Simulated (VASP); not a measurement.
# Si9HO18 (a cell with a defect) in VASP: single point with PBE

Aim: the single point of Si9HO18 (a cell with a defect) with PBE.

Program: VASP 6.6.1. These are calculated values, not measurements. Logs are shortened: lines on timing, memory, paths and dates and some standing lists are left out, and cuts for length are marked.

**1. The cell of the first run**

The cell holds a defect, 28 atoms: a = 7.454 Å, b = 7.454 Å, c = 7.454 Å, α = 71.36°, β = 71.36°, γ = 71.36°.

**2. Single point, PBE, collinear spin (with an interstitial atom, then relaxed in part)**

Contents of INCAR:

```
  ALGO = Normal
  EDIFF = 1E-6
  ENCUT = 520
  GGA = PE
  GGA_COMPAT = F
  ISIF = 2
  ISMEAR = 0
  ISPIN = 2
  LASPH = T
  LCHARG = F
  LORBIT = 11
  LREAL = F
  LWAVE = F
  MAGMOM = 0 0.111 0 0 0 0 0.111 0 0 0 0.111 0 0 0.111 0 0 0 0.111 0 0 0.111 0.111 0 0 0 0 0.111 0.111
  NBANDS = 96
  NELM = 200
  PREC = Accurate
  SIGMA = 0.01
```

Contents of KPOINTS:

```
Automatic mesh
0
Gamma
  2 2 2
  0.5 0.5 0.5
```

Contents of POSCAR:

```
Si9HO18
1.0
   -5.0200429277      0.0000000000     -5.5094745951
    2.5100214638      4.3474847034     -5.5094745951
    2.5100214639     -4.3474847034     -5.5094745951
Si O H
9 18 1
Direct
    0.1597638956      0.6777567139      0.1600385218
    0.8242176794      0.3541423758      0.8250936951
    0.4923726010      0.0147187970      0.4970277901
    0.9369917117      0.9319483843      0.4583346730
    0.6039450042      0.6078482619      0.1244165286
    0.2695609816      0.2719911778      0.7977936929
    0.2387792544      0.7125612287      0.7135387236
    0.9050890359      0.3780853491      0.3798788691
    0.5665818410      0.0520965206      0.0538387666
    0.3703700103      0.6271697662      0.2098220416
    0.0339976181      0.3029892708      0.8785542599
    0.7039060347      0.9536316774      0.5475732698
    0.5108599228      0.1027420155      0.2644685024
    0.1790356798      0.7592454579      0.9267631420
    0.8457729274      0.4300286382      0.5908289437
    0.6534231968      0.8189727029      0.0725497982
    0.3283475401      0.4792900526      0.7357780637
    0.9861764068      0.1443685665      0.3976343572
    0.4072828442      0.8213783953      0.5675023027
    0.0791522674      0.4809983015      0.2362350363
    0.7326294905      0.1637604509      0.9070253090
    0.0481110157      0.7788900670      0.6234630794
    0.7132064239      0.4567827758      0.2911529918
    0.3712592036      0.1236243612      0.9710439070
    0.0073071250      0.8476357166      0.2643048178
    0.6773921082      0.5285247633      0.9268632479
    0.3471557916      0.1834510444      0.6059674043
    0.0541866461      0.0591440931      0.7168497958
```

Potentials or basis: VASP PAW PBE potentials, release 64 (Si, O, H).

The run is started by

```console
> cat potpaw_PBE.64/Si/POTCAR potpaw_PBE.64/O/POTCAR potpaw_PBE.64/H/POTCAR > POTCAR
> mpirun -np 1 vasp_std > vasp.out
```

OUTCAR:

```text
EDIFF = 1E-6
   ENCUT = 520
   GGA = PE
   ISIF = 2
   ISMEAR = 0
   ISPIN = 2
   LASPH = T
   LORBIT = 11
   LREAL = F
   NELM = 200
   PREC = Accurate

 ion  position               nearest neighbor table
   1  0.160  0.678  0.160-  14 1.62  25 1.63  20 1.63  10 1.63   4 3.10   8 3.11   5 3.12   7 3.13

   2  0.824  0.354  0.825-  15 1.63  21 1.63  26 1.63  11 1.63   5 3.10   6 3.13   8 3.13   9 3.14

   3  0.492  0.015  0.497-  13 1.62  27 1.62  19 1.63  12 1.63   9 3.10   4 3.11   7 3.11   6 3.13
[... 16 lines left out ...]
  13  0.511  0.103  0.264-   3 1.62   9 1.63
  14  0.179  0.759  0.927-   1 1.62   7 1.63
  15  0.846  0.430  0.591-   2 1.63   8 1.63
[... 10 lines left out ...]
  26  0.677  0.529  0.927-   5 1.63   2 1.63
  27  0.347  0.183  0.606-   3 1.62   6 1.63
  28  0.054  0.059  0.717-

  LATTYP: Found a trigonal (rhomboedric) cell.
 ALAT       =     7.4535321365
 COS(alpha) =     0.3195724896

  Lattice vectors:

 A1 = (  -5.0200429277,   0.0000000000,  -5.5094745951)
 A2 = (   2.5100214638,   4.3474847034,  -5.5094745951)
 A3 = (   2.5100214639,  -4.3474847034,  -5.5094745951)

Analysis of symmetry for initial positions (statically):
=====================================================================
 Subroutine PRICEL returns:
 Original cell was already a primitive cell.

 Routine SETGRP: Setting up the symmetry group for a
 trigonal (rhombohedral) supercell.

 Subroutine GETGRP returns: Found  1 space group operations
 (whereof  1 operations were pure point group operations)
 out of a pool of 12 trial point group operations.

The static configuration has the point symmetry C_1 .

Analysis of symmetry for dynamics (positions and initial velocities):
=====================================================================
 Subroutine PRICEL returns:
 Original cell was already a primitive cell.

 Routine SETGRP: Setting up the symmetry group for a
 trigonal (rhombohedral) supercell.

 Subroutine GETGRP returns: Found  1 space group operations
 (whereof  1 operations were pure point group operations)
 out of a pool of 12 trial point group operations.

The dynamic configuration has the point symmetry C_1 .

Analysis of structural, dynamic, and magnetic symmetry:
=====================================================================
 Subroutine PRICEL returns:
 Original cell was already a primitive cell.

 Routine SETGRP: Setting up the symmetry group for a
 trigonal (rhombohedral) supercell.

[... 176 lines left out ...]
  ---------------------------------------------------
  ext. energy  EPLUGINS =         0.00000000
  ---------------------------------------------------
  free energy    TOTEN  =      -214.15670642 eV

  energy without entropy =     -214.15670642  energy(sigma->0) =     -214.15670642

 E-fermi :   2.0738     XC(G=0):  -8.9768

 val. band max:        2.0256991704   @ k =  -0.2500   0.2500   0.2500
 cond. band min:       5.5257536364   @ k =   0.2500   0.2500   0.2500
 fundamental gap:      3.5000544660
 Fermi energy:         2.0738360750

 spin component 1

 k-point     1 :       0.2500    0.2500    0.2500
  band No.  band energies     occupation
      1     -18.4613      1.00000
      2     -18.0421      1.00000
      3     -17.9403      1.00000
      4     -17.8310      1.00000
      5     -17.6609      1.00000
      6     -17.5126      1.00000
[... 337 lines left out ...]
     83      10.2277      0.00000
     84      10.3457      0.00000
 Fermi energy:         2.0738360750

 spin component 2

 k-point     1 :       0.2500    0.2500    0.2500
  band No.  band energies     occupation
      1     -18.4493      1.00000
      2     -18.0311      1.00000
      3     -17.9289      1.00000
      4     -17.8192      1.00000
      5     -17.6487      1.00000
      6     -17.5010      1.00000
[... 337 lines left out ...]
     83      10.2475      0.00000
     84      10.3858      0.00000
 [bands above 84 left out]

------------------------ aborting loop because EDIFF is reached ----------------------------------------

  FORCE on cell =-STRESS in cart. coord.  units (eV):
  Direction    XX          YY          ZZ          XY          YZ          ZX
  --------------------------------------------------------------------------------------
  -------------------------------------------------------------------------------------
  Total        1.4408367      1.8495312      1.8891553     -0.3259275     -0.2794477     -0.5060509
  in kB        6.3995348      8.2147683      8.3907604     -1.4476202     -1.2411782     -2.2476456
  external PRESSURE =       7.6683545 kB  Pullay stress =       0.0000000 kB

 VOLUME and BASIS-vectors are now :
 -----------------------------------------------------------------------------
  energy-cutoff  :      520.00
  volume of cell :      360.73
      direct lattice vectors                 reciprocal lattice vectors
    -5.020042928  0.000000000 -5.509474595    -0.132800989 -0.000000000 -0.060501837
     2.510021464  4.347484703 -5.509474595     0.066400495  0.115009030 -0.060501837
     2.510021464 -4.347484703 -5.509474595     0.066400495 -0.115009030 -0.060501837

 POSITION                                       TOTAL-FORCE (eV/Angst)
 -----------------------------------------------------------------------------------
      1.30086      2.25077     -5.49603         0.019939     -0.000386      0.001676
     -1.17770     -2.04745    -11.03798         0.007828      0.013042      0.001223
     -1.18724     -2.09683     -5.53217         0.006591      0.009193     -0.007939
     -1.21410      2.05903    -12.82206         0.008288      0.001096      0.000439
     -1.19383      2.10171     -7.36181         0.007793     -0.011844     -0.008714
      1.33198     -2.28592     -7.37909         0.002664     -0.017818      0.009296
[... 20 lines left out ...]
      0.23872     -1.83688     -6.26193         0.006262     -0.006434     -0.005770
      1.67574     -2.85937     -4.57386         0.001095     -0.001620     -0.003593
 -----------------------------------------------------------------------------------
    total drift:                                0.001071      0.001765      0.000405

  FREE ENERGIE OF THE ION-ELECTRON SYSTEM (eV)
  ---------------------------------------------------
  free  energy   TOTEN  =      -214.1567064178 eV

  energy  without entropy=     -214.1567064178  energy(sigma->0) =     -214.15670642

 total charge

# of ion       s       p       d       tot
------------------------------------------
    1        0.637   0.979   0.000   1.616
    2        0.634   0.970   0.000   1.604
    3        0.638   0.982   0.000   1.619
    4        0.637   0.977   0.000   1.613
    5        0.636   0.975   0.000   1.612
    6        0.638   0.979   0.000   1.616
[... 20 lines left out ...]
   27        1.548   3.690   0.000   5.238
   28        0.407   0.003   0.000   0.409
--------------------------------------------------
tot         33.993  75.172   0.000 109.165

 magnetization (x)

# of ion       s       p       d       tot
------------------------------------------
    1        0.000   0.001   0.000   0.001
    2       -0.001  -0.001   0.000  -0.002
    3       -0.000   0.000   0.000   0.000
    4       -0.000  -0.000   0.000  -0.000
    5        0.000   0.000   0.000   0.000
    6       -0.000  -0.000   0.000  -0.000
[... 20 lines left out ...]
   27        0.001   0.016   0.000   0.017
   28        0.373   0.001   0.000   0.374
--------------------------------------------------
tot          0.386   0.131   0.000   0.517
```

OSZICAR:

```text
N       E                     dE             d eps       ncg     rms          rms(c)
DAV:   1     0.908551998741E+03    0.90855E+03   -0.75189E+04  1552   0.139E+03
DAV:   2    -0.165904395504E+03   -0.10745E+04   -0.10445E+04  1848   0.324E+02
DAV:   3    -0.240484581803E+03   -0.74580E+02   -0.74153E+02  1872   0.904E+01
DAV:   4    -0.241608693065E+03   -0.11241E+01   -0.11204E+01  1888   0.119E+01
DAV:   5    -0.241632262978E+03   -0.23570E-01   -0.23543E-01  1840   0.161E+00    0.432E+01
DAV:   6    -0.212219166267E+03    0.29413E+02   -0.12206E+02  1704   0.342E+01    0.201E+01
DAV:   7    -0.214087785599E+03   -0.18686E+01   -0.37962E+00  1760   0.553E+00    0.751E+00
DAV:   8    -0.213747662599E+03    0.34012E+00   -0.13689E+00  1736   0.340E+00    0.300E+00
DAV:   9    -0.214142543858E+03   -0.39488E+00   -0.47282E-01  1648   0.186E+00    0.100E+00
DAV:  10    -0.214151792851E+03   -0.92490E-02   -0.12468E-02  1848   0.407E-01    0.445E-01
DAV:  11    -0.214155002353E+03   -0.32095E-02   -0.21421E-03  1752   0.150E-01    0.272E-01
DAV:  12    -0.214156497789E+03   -0.14954E-02   -0.31935E-03  1728   0.164E-01    0.497E-02
DAV:  13    -0.214156663091E+03   -0.16530E-03   -0.26027E-04  1856   0.604E-02    0.274E-02
DAV:  14    -0.214156695788E+03   -0.32698E-04   -0.66906E-05  1728   0.346E-02    0.168E-02
DAV:  15    -0.214156700696E+03   -0.49076E-05   -0.72751E-06  1856   0.125E-02    0.895E-03
DAV:  16    -0.214156705853E+03   -0.51570E-05   -0.89483E-06  1568   0.113E-02    0.404E-03
DAV:  17    -0.214156706418E+03   -0.56508E-06   -0.93568E-07  1272   0.626E-03
   1 F= -.21415671E+03 E0= -.21415671E+03  d E =-.629331E-13  mag=     1.0000
```

stdout:

```text
POSCAR found type information on POSCAR SiO H
 POSCAR found :  3 types and      28 ions
 scaLAPACK will be used
 -----------------------------------------------------------------------------
|                                                                             |
|                                                                             |
|     You have a (more or less) 'large supercell' and for larger cells it     |
|     might be more efficient to use real-space projection operators.         |
|     Therefore, try LREAL= Auto in the INCAR file.                           |
|     Mind: For very accurate calculation, you might also keep the            |
|     reciprocal projection scheme (i.e. LREAL=.FALSE.).                      |
|                                                                             |
 -----------------------------------------------------------------------------

 LDA part: xc-table for (Slater+PW92), standard interpolation
 POSCAR, INCAR and KPOINTS ok, starting setup
 FFT: planning ... GRIDC
 FFT: planning ... GRID_SOFT
 FFT: planning ... GRID
 WAVECAR not read
 entering main loop
```

It took 4.8 min on 1 thread of Intel Xeon 6975P-C (Granite Rapids), shared host; peak memory 0.64 GiB.

What came out:

- Free energy: -214.1567 eV
- Pressure: 0.8 GPa
- Largest force: 0.020 eV/Å
- Band gap on the k mesh: 3.50 eV
- Net moment: 1.00 μB per cell
- Site moments: Si +0.00, -0.00 (each value once); O +0.00, +0.02, +0.01, -0.00 (each value once); H +0.37 μB
- Valence electrons inside the program's atomic spheres: Si 1.62, 1.60, 1.61 (each value once); O 5.23, 5.24 (each value once); H 0.41

Forces on the atoms (eV/Å):
```
Si   0.020  0.000  0.002
Si   0.008  0.013  0.001
Si   0.007  0.009 -0.008
Si   0.008  0.001  0.000
Si   0.008 -0.012 -0.009
Si   0.003 -0.018  0.009
Si  -0.015 -0.002  0.005
Si  -0.016 -0.008  0.002
Si  -0.008 -0.005  0.001
O   -0.004  0.011  0.003
O    0.002  0.008  0.007
O    0.001  0.005  0.001
O   -0.012 -0.002  0.005
O   -0.013  0.005  0.011
O   -0.006 -0.003  0.002
O    0.003 -0.006  0.005
O    0.007 -0.003 -0.002
O    0.006 -0.008  0.002
O    0.009  0.005 -0.002
O    0.003  0.011 -0.005
O    0.003  0.012 -0.012
O   -0.006  0.000 -0.009
O   -0.005  0.008  0.001
O   -0.009  0.003 -0.002
O   -0.003 -0.009  0.001
O    0.003 -0.009  0.001
O    0.006 -0.006 -0.006
H    0.001 -0.002 -0.004
```

Caveat: the cell differs from its parent crystal (with an interstitial atom, then relaxed in part).
